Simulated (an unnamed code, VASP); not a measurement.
# Two plane-wave programs on YIn3N4

Contents of POSCAR:

```
YIn3N4
1.0
    3.6171292560      0.0000000000      0.0000000000
   -1.8085646280      3.1325258244      0.0000000000
    0.0000000000      0.0000000000     11.4600051979
In Y N
3 1 4
Direct
    0.3333333333      0.6666666667      0.0036310878
    0.3333333333      0.6666666667      0.4937375153
    0.6666666667      0.3333333333      0.2485443769
    0.6666666667      0.3333333333      0.7444722951
    0.3333333333      0.6666666667      0.1934604136
    0.3333333333      0.6666666667      0.6825012047
    0.6666666667      0.3333333333      0.4386406405
    0.6666666667      0.3333333333      0.9450124660
```

Contents of INCAR.step1:

```
SYSTEM = YIn3N4
PREC = Accurate ; ENCUT = 520
ISMEAR = 0 ; SIGMA = 0.01
LREAL = .False. ; LASPH = .True.
NELM = 80 ; NBANDS = 45
GGA = PE ; ALGO = Normal
EDIFF = 1E-4 ; LWAVE = .True.
LCHARG = .False.
```

Contents of INCAR.step2:

```
SYSTEM = YIn3N4
PREC = Accurate ; ENCUT = 520
EDIFF = 1E-6 ; ISMEAR = 0
SIGMA = 0.01 ; LREAL = .False.
LASPH = .True. ; NELM = 80
ALGO = Normal ; ISIF = 2
LWAVE = .False. ; LCHARG = .False.
METAGGA = R2SCAN ; LMIXTAU = .True.
NBANDS = 45 ; ISTART = 1
```

Contents of KPOINTS:

```
Automatic mesh
0
Gamma
  6 6 2
  0 0 0
```

Input for the unnamed code:

```yaml
crystal:
  lattice:
    - [3.617129256, 0.0, 0.0]
    - [-1.808564628, 3.1325258244, 0.0]
    - [0.0, 0.0, 11.4600051979]
  atoms:
    - { symbol: In, position: [0.3333333333, 0.6666666667, 0.0036310878] }
    - { symbol: In, position: [0.3333333333, 0.6666666667, 0.4937375153] }
    - { symbol: In, position: [0.6666666667, 0.3333333333, 0.2485443769] }
    - { symbol: "Y", position: [0.6666666667, 0.3333333333, 0.7444722951] }
    - { symbol: "N", position: [0.3333333333, 0.6666666667, 0.1934604136] }
    - { symbol: "N", position: [0.3333333333, 0.6666666667, 0.6825012047] }
    - { symbol: "N", position: [0.6666666667, 0.3333333333, 0.4386406405] }
    - { symbol: "N", position: [0.6666666667, 0.3333333333, 0.945012466] }
kpoints:
  mp_grid: { grid: [6, 6, 2] }
hamiltonian:
  xc: r2scan
scf:
  occupations: { method: fixed }
  n_extra_bands: 6
output:
  forces: true
  stress: true
  eigenvalues: true
```

Alike in both runs: task single point; functional r2SCAN; k mesh 6 × 6 × 2; no spin polarisation.

|  | VASP | unnamed code |
| --- | --- | --- |
| version | VASP 6.6.1 | unnamed code |
| potentials or method | VASP PAW PBE potentials, release 64 (In_d, Y_sv, N) | plane waves, PAW |
| plane-wave cutoff (eV) | 520 | 500 |
| occupations | gaussian, width 0.01 eV | fixed |
| valence electrons in the cell | 70 | 70 |

```csv
,VASP,unnamed code,unnamed code less VASP
gap on the k mesh at the Fermi level (eV),0.69,0.67,-0.017
pressure (GPa),0.3,0.0,-0.30
rms of the force components (eV/Å),0.011,0.003,-0.0072
```

VASP's potentials were made for PBE, not for r2SCAN. Atom by atom the forces differ by 0.008 eV/Å (rms over components).

Run times:

|  | unnamed code | VASP |
| --- | --- | --- |
| wall time | 9.1 s | not given |
| run on | 2 threads | 1 core |
| processor | Arm Neoverse V2 | Intel Xeon 6975P-C (Granite Rapids) |
| launch command | `dft run input.yaml --threads 2 --pin off --max-ram 3686MiB --backend cpu --events-out ev --progress --plain --runs-dir out` | `mpirun -np 1 vasp_std > vasp.out` |

Each time is that of a single run on a host shared with other jobs, which can slow it. A time includes anything else that the run computed. The unnamed code was a development build.
